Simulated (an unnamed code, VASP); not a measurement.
## ZnBi3 in VASP and in the unnamed code

INCAR

```
SYSTEM = ZnBi3
ALGO = Fast ; EDIFF = 1E-7
ENCUT = 520 ; GGA = PS
ISIF = 2 ; ISMEAR = 0
LASPH = .TRUE. ; LCHARG = .TRUE.
LELF = .TRUE. ; LREAL = .FALSE.
LVHAR = .TRUE. ; LWAVE = .FALSE.
NBANDS = 36 ; NELM = 100
PREC = Accurate ; SIGMA = 0.1
```

Contents of KPOINTS:

```
k-points
0
G
  8 8 8
  0 0 0
```

Contents of POSCAR:

```
ZnBi3
1.0
    4.5278028673      0.0000000000      0.0000000000
    0.0000000000      5.0100999084      0.0000000000
    0.0000000000      0.0000000000      4.9226753462
Zn Bi
1 3
Direct
    0.0000000000      0.0000000000      0.0069983371
    0.0000000000      0.5000000000      0.4812876782
    0.5000000000      0.0000000000      0.5305210884
    0.5000000000      0.5000000000     -0.0188071038
```

Input for the unnamed code:

```yaml
crystal:
  lattice:
    - [4.5278028673, 0.0, 0.0]
    - [0.0, 5.0100999084, 0.0]
    - [0.0, 0.0, 4.9226753462]
  atoms:
    - { symbol: Zn, position: [0.0, 0.0, 0.0069983371] }
    - { symbol: Bi, position: [0.0, 0.5, 0.4812876782] }
    - { symbol: Bi, position: [0.5, 0.0, 0.5305210884] }
    - { symbol: Bi, position: [0.5, 0.5, -0.0188071038] }
basis:
  ecutwfc: 420
kpoints:
  mp_grid: { grid: [8, 8, 8] }
hamiltonian:
  xc: pbesol
scf:
  occupations: { method: gaussian, width: 0.1 }
output:
  forces: true
  stress: true
  eigenvalues: true
  populations: true
```

Alike in both runs: task single point; functional PBEsol; k mesh 8 × 8 × 8; occupations gaussian, width 0.1 eV; no spin polarisation.

```csv
,VASP,unnamed code
version,VASP 6.6.1,unnamed code
potentials or method,"VASP PAW PBE potentials, release 64 (Zn, Bi_d)","scalar-relativistic, plane waves, PAW"
plane-wave cutoff (eV),520,420
valence electrons in the cell,57,57
```

|  | VASP | unnamed code | unnamed code less VASP |
| --- | --- | --- | --- |
| gap on the k mesh at the Fermi level (eV) | none | none | - |
| pressure (GPa) | -0.7 | -0.6 | +0.04 |
| traceless stress, the component that is largest in VASP (GPa) | 0.24 | 0.24 | -0.006 |
| rms of the force components (eV/Å) | 0.085 | 0.084 | -0.0002 |

VASP's potentials were made for PBE, not for PBEsol. Atom by atom the forces differ by 0.000 eV/Å (rms over components). A gap of «none» marks a metal or a gap that the smearing closes. The functional is the same, so the differences come from potentials, cutoffs and numerics.

Spin-orbit coupling is off throughout.
